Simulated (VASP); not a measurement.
Input of a VASP 6.6.1 run:

File INCAR:

```
SYSTEM = PdS2
PREC = Accurate
ENCUT = 450
EDIFF = 1E-7
ISMEAR = 0
SIGMA = 0.05
LREAL = .False.
LASPH = .True.
NELM = 120
ALGO = Normal
ISIF = 2
LWAVE = .False.
LCHARG = .False.
LDIPOL = .True.
IDIPOL = 3
DIPOL = 0.5 0.5 0.377
GGA = PE
IVDW = 12
IBRION = 2
NSW = 40
EDIFFG = -0.003
GGA_COMPAT = .False.
NELMIN = 4
NELMDL = -8
```

File KPOINTS:

```
regular mesh
0
Gamma
  9 9 1
  0 0 0
```

The input POSCAR:

```
PdS2
1.0
    3.5116056430      0.0000000000      0.0000000000
   -1.7558028215      3.0411396949      0.0000000000
    0.0000000000      0.0000000000     22.5312375296
Pd S
2 4
Selective dynamics
Direct
    0.0000000000      0.0000000000      0.2556896420  F F T
    0.3333333333      0.6666666667      0.4980803967  F F T
    0.3333333333      0.6666666667      0.3112428963  F F T
    0.6666666667      0.3333333333      0.1997227180  F F F
    0.6666666667      1.3333333333      0.5540444992  F F T
    1.0000000000      1.0000000000      0.4425274337  F F T
```

Potentials or basis: VASP PAW PBE potentials, release 64 (Pd, S).

Run with:

```sh
$ cat potpaw_PBE.64/Pd/POTCAR potpaw_PBE.64/S/POTCAR > POTCAR
$ mpirun -np 1 vasp_std > vasp.out
```

Question: What does it give for the band gap on the k mesh?

Answer: 0.64 eV (least direct gap 1.09 eV).

Question: Predict the dispersion energy per atom.

Answer: -0.318 eV.

Question: Estimate the energy gained by relaxing.

Answer: 0.6 meV/atom.

Final structure:
```xyz
6
Lattice="3.5116 0.0000 0.0000 -1.7558 3.0411 0.0000 0.0000 0.0000 22.5312" Properties=species:S:1:pos:R:3 pbc="T T T"
Pd    0.0000    0.0000    5.7586
Pd    0.0000    2.0274   11.0981
S     0.0000    2.0274    7.0089
S     1.7558    1.0137    4.5000
S     1.7558    1.0137   12.3567
S     0.0000    0.0000    9.8480
```

Caveat: the cell differs from its parent crystal (layers slid over each other).

The PBE+D3(BJ) relaxation behind this (6 atoms in its input) took 28 min on one MPI rank of Intel Xeon 8259CL. The host was shared, so the time is rough.
